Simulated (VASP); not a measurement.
Wanted: the native input for a VASP 6.6.1 run.

| Quantity | Value |
| --- | --- |
| Task | single point |
| Functional | PBE |
| Potentials or basis | VASP PAW PBE potentials, release 64 (Mg, Se) |
| Cutoff | 600 eV |
| k mesh | 4 × 4 × 4 |
| Occupations | gaussian, width 0.2 eV |
| Spin | no spin polarisation |
| Dipole correction | no |
| Further INCAR settings | ALGO = Normal; EDIFF = 1e-06; NBANDS = 20 |

The structure of Mg5Se2 lies in POSCAR:

```
Mg5Se2
1.0
    2.4877956558      1.4363294916      7.6050888189
   -2.4877956558      1.4363294916      7.6050888189
    0.0000000000     -2.8726589831      7.6050888189
Mg Se
5 2
Direct
    0.5000000000      0.5000000000      0.5000000000
    0.6341893099      0.6341893099      0.6341893099
    0.2295234964      0.2295234964      0.2295234964
    0.7704765036      0.7704765036      0.7704765036
    0.3658106901      0.3658106901      0.3658106901
    0.8941593895      0.8941593895      0.8941593895
    0.1058406105      0.1058406105      0.1058406105
```

The cell was generated, and may not be a known phase.

One way to write it, as run:

INCAR

```
SYSTEM = Mg5Se2
PREC = Accurate ; ENCUT = 600
EDIFF = 1E-6 ; ISMEAR = 0
SIGMA = 0.2 ; LREAL = .FALSE.
LASPH = .TRUE. ; NELM = 120
ALGO = Normal ; ISIF = 2
LWAVE = .FALSE. ; LCHARG = .FALSE.
GGA = PE ; NBANDS = 20
GGA_COMPAT = .FALSE.
```

KPOINTS

```
regular mesh
0
G
  4 4 4
  0 0 0
```

Potentials or basis: VASP PAW PBE potentials, release 64 (Mg, Se).

Run with:

```sh
$ cat potpaw_PBE.64/Mg/POTCAR potpaw_PBE.64/Se/POTCAR > POTCAR
$ mpirun -np 1 vasp_std > vasp.out
```

It gave:

```json
{
  "Pressure": "0.0 GPa",
  "Largest force": "0.060 eV/Å",
  "Band gap on the k mesh": "zero (bands 11 and 12 overlap by 0.01 eV)"
}
```

Caveat: the k points lie up to 0.37 Å⁻¹ apart; semilocal functionals underestimate gaps, and a narrow one can read as zero.

Wall time 2.2 min on 1 thread of Intel Xeon 8481C, with other jobs on the host, peak memory 0.66 GiB.
